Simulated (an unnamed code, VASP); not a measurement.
# GaAs: VASP beside the unnamed code

```
CELL_PARAMETERS angstrom
0.00000 2.82956 2.82956
2.82956 0.00000 2.82956
2.82956 2.82956 0.00000
ATOMIC_POSITIONS crystal
Ga 0.00000 0.00000 0.00000
As 0.75000 0.75000 0.75000
```

Alike in both runs: functional PBEsol; k mesh 12 × 12 × 12; no spin polarisation.

The unnamed code relaxed the structure, and its values are those at the end. VASP's run is a single point on that final structure, the one shown.

|  | VASP | unnamed code |
| --- | --- | --- |
| version | VASP 6.6.1 | unnamed code |
| potentials or method | VASP PAW PBE potentials, release 64 (Ga_d, As) | scalar-relativistic, plane waves, PAW |
| plane-wave cutoff (eV) | 520 | 420 |
| occupations | gaussian, width 0.01 eV | fixed |
| valence electrons in the cell | 18 | 28 |

The unnamed code gave:

* gap on the k mesh at the Fermi level (eV): 0.42
* least direct gap on the mesh (eV): 0.42
* pressure (GPa): 0.0

Question: Which values does VASP return?

Answer: gap on the k mesh at the Fermi level (eV): 0.43; least direct gap on the mesh (eV): 0.43; pressure (GPa): 0.2.

VASP's potentials were made for PBE, not for PBEsol. VASP's potentials hold 18 valence electrons a cell and the unnamed code's 28, so a difference there can come from the potentials and not from the codes.

Time and hardware:

- unnamed code: 20 s of wall time on 1 thread of an Arm Neoverse V1, started by `dft run input.yaml --threads 1 --pin off --max-ram 3072MiB --backend cpu --events-out ev --progress --plain --runs-dir out`.

Each run was timed once on a shared host, so it is rough. The unnamed code's time covers its whole relaxation, of 3 steps. The unnamed code was a development build.
